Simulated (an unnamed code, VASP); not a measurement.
SiNi: VASP beside the unnamed code

Contents of INCAR:

```
PREC     = Accurate       # precision mode
ENCUT    = 520            # plane-wave cutoff, eV
EDIFF    = 1E-6           # SCF threshold, eV
ISMEAR   = -1             # smearing method
SIGMA    = 0.05           # smearing width, eV
LREAL    = F              # projectors in reciprocal space
LASPH    = T              # aspherical terms in the spheres
NELM     = 150            # most SCF steps
ALGO     = Normal         # electronic algorithm
ISIF     = 2              # what is computed and relaxed
LWAVE    = F              # write WAVECAR
LCHARG   = F              # write CHGCAR
ISPIN    = 2              # spin polarisation
MAGMOM   = 1 1 0 0        # initial moments
LORBIT   = 11             # projections on sites
LMAXMIX  = 4              # l up to which the mixer works
GGA      = PS             # functional
NBANDS   = 26             # bands
```

File KPOINTS:

```
regular mesh
0
Gamma
  9 8 6
```

POSCAR

```
SiNi
1.0
    2.9230199262      0.0000000000      0.0000000000
    0.0000000000      3.2583092690      0.0000000000
    0.0000000000      0.0000000000      4.6460535540
Ni Si
2 2
Direct
    0.5000000000      0.5000000000      0.3424955900
    0.0000000000      0.0000000000      0.6575044100
    0.5000000000      0.5000000000      0.8431431600
    0.0000000000      0.0000000000      0.1568568400
```

Contents of input.yaml:

```yaml
crystal:
  lattice:
    - [2.9230199262, 0.0, 0.0]
    - [0.0, 3.258309269, 0.0]
    - [0.0, 0.0, 4.646053554]
  atoms:
    - { symbol: Ni, position: [0.5, 0.5, 0.34249559], spin: 1.0 }
    - { symbol: Ni, position: [0.0, 0.0, 0.65750441], spin: 1.0 }
    - { symbol: Si, position: [0.5, 0.5, 0.84314316] }
    - { symbol: Si, position: [0.0, 0.0, 0.15685684] }
kpoints:
  mp_grid: { grid: [9, 8, 6] }
scf:
  occupations: { method: fermi_dirac, width: 0.05 }
hamiltonian:
  xc: pbesol
  pseudopotentials: { kind: all_electron, lapw: { basis_error: 0.001 } }
magnetization:
  spin_polarized: true
output:
  forces: true
  stress: true
  eigenvalues: true
```

Change from the starting cell: volume scaled by 0.98.

Alike in both runs: task single point; functional PBEsol; k mesh 9 × 8 × 6; occupations fermi-dirac, width 0.05 eV; collinear spin.

|  | VASP | unnamed code |
| --- | --- | --- |
| version | VASP 6.6.1 | unnamed code |
| potentials or method | VASP PAW PBE potentials, release 64 (Ni, Si), cutoff 520 eV | all-electron LAPW, scalar-relativistic |

The unnamed code gave:

| Property | Result |
| --- | --- |
| gap on the k mesh at the Fermi level (eV) | none |
| pressure (GPa) | 4.4 |
| traceless stress, the component that is largest in VASP (GPa) | -0.34 |
| rms of the force components (eV/Å) | 0.053 |
| net moment per atom (μB) | 0.00 |

Q: Which values does VASP return?

A: gap on the k mesh at the Fermi level (eV): none; pressure (GPa): 4.8; traceless stress, the component that is largest in VASP (GPa): -0.47; rms of the force components (eV/Å): 0.057; net moment per atom (μB): 0.00.

VASP's potentials were made for PBE, not for PBEsol. Atom by atom the forces differ by 0.004 eV/Å (rms over components). A gap of «none» marks a metal or a gap that the smearing closes. The unnamed code ran all-electron here, and VASP with PAW potentials.

Run times:

|  | VASP | unnamed code |
| --- | --- | --- |
| wall time | not given | 33 s |
| run on | 1 core | 4 threads |
| processor | Intel Xeon 6975P-C (Granite Rapids) | Intel Xeon Platinum 8375C (Ice Lake) |
| launch command | `mpirun -np 1 vasp_std > vasp.out` | `dft run input.yaml --threads 4 --pin off --max-ram 12288MiB --backend cpu --events-out ev --progress --plain --runs-dir out` |

Each run was timed once on a host shared with other jobs, which can slow it. A run may also have computed things that aren't shown. The unnamed code was a development build.
